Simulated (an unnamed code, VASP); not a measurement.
Rh: VASP beside the unnamed code

The input INCAR:

```
ALGO = Fast
EDIFF = 1E-6
ENCUT = 520
GGA = PS
ISIF = 2
ISMEAR = 0
LASPH = T
LCHARG = T
LELF = T
LREAL = F
LVHAR = T
LWAVE = F
NBANDS = 22
NELM = 80
PREC = Accurate
SIGMA = 0.15
```

KPOINTS

```
k-points
0
Gamma
  21 21 12
```

The input POSCAR:

```
Rh
1.0
    2.5823384756      0.0000000000      0.0000000000
   -1.2911692378      2.2363707210      0.0000000000
    0.0000000000      0.0000000000      4.5059224060
Rh
2
Direct
    0.6666666667      0.3333333333      0.7500000000
    0.3333333333      0.6666666667      0.2500000000
```

Input for the unnamed code:

```yaml
crystal:
  lattice:
    - [2.5823384756, 0.0, 0.0]
    - [-1.2911692378, 2.236370721, 0.0]
    - [0.0, 0.0, 4.505922406]
  atoms:
    - { symbol: Rh, position: [0.6666666667, 0.3333333333, 0.75] }
    - { symbol: Rh, position: [0.3333333333, 0.6666666667, 0.25] }
basis:
  ecutwfc: 420
kpoints:
  mp_grid: { grid: [21, 21, 12] }
hamiltonian:
  xc: pbesol
  pseudopotentials: { kind: paw, paw: { folder: soft_1 } }
scf:
  occupations: { method: gaussian, width: 0.15 }
output:
  forces: true
  stress: true
  eigenvalues: true
```

Alike in both runs: task single point; functional PBEsol; k mesh 21 × 21 × 12; occupations gaussian, width 0.15 eV; no spin polarisation.

```csv
,VASP,unnamed code
version,VASP 6.6.1,unnamed code
potentials or method,"VASP PAW PBE potentials, release 64 (Rh_pv)","scalar-relativistic, plane waves, PAW"
plane-wave cutoff (eV),520,420
valence electrons in the cell,30,34
```

|  | VASP | unnamed code | unnamed code less VASP |
| --- | --- | --- | --- |
| gap on the k mesh at the Fermi level (eV) | none | none | - |
| pressure (GPa) | 15.0 | 15.2 | +0.17 |
| traceless stress, the component that is largest in VASP (GPa) | -18.34 | -18.36 | -0.024 |

VASP's potentials were made for PBE, not for PBEsol, and the unnamed code warns of the same on its side. A gap of «none» marks a metal or a gap that the smearing closes. VASP's potentials hold 30 valence electrons a cell and the unnamed code's 34, so a difference there can come from the potentials and not from the codes.

How long it took:

|  | VASP | unnamed code |
| --- | --- | --- |
| wall time | not given | 14 s |
| run on | 1 core | 1 thread |
| processor | AMD EPYC 7571 | Arm Neoverse N1 |
| launch command | `mpirun -np 1 vasp_std > vasp.out` | `dft run input.yaml --threads 1 --pin off --max-ram 2048MiB --backend cpu --events-out ev --progress --plain --runs-dir out` |

Each time is that of a single run on a host shared with other jobs, which can slow it. A run may also have computed things that aren't shown. The unnamed code was a development build. These times show the scale of the cost.
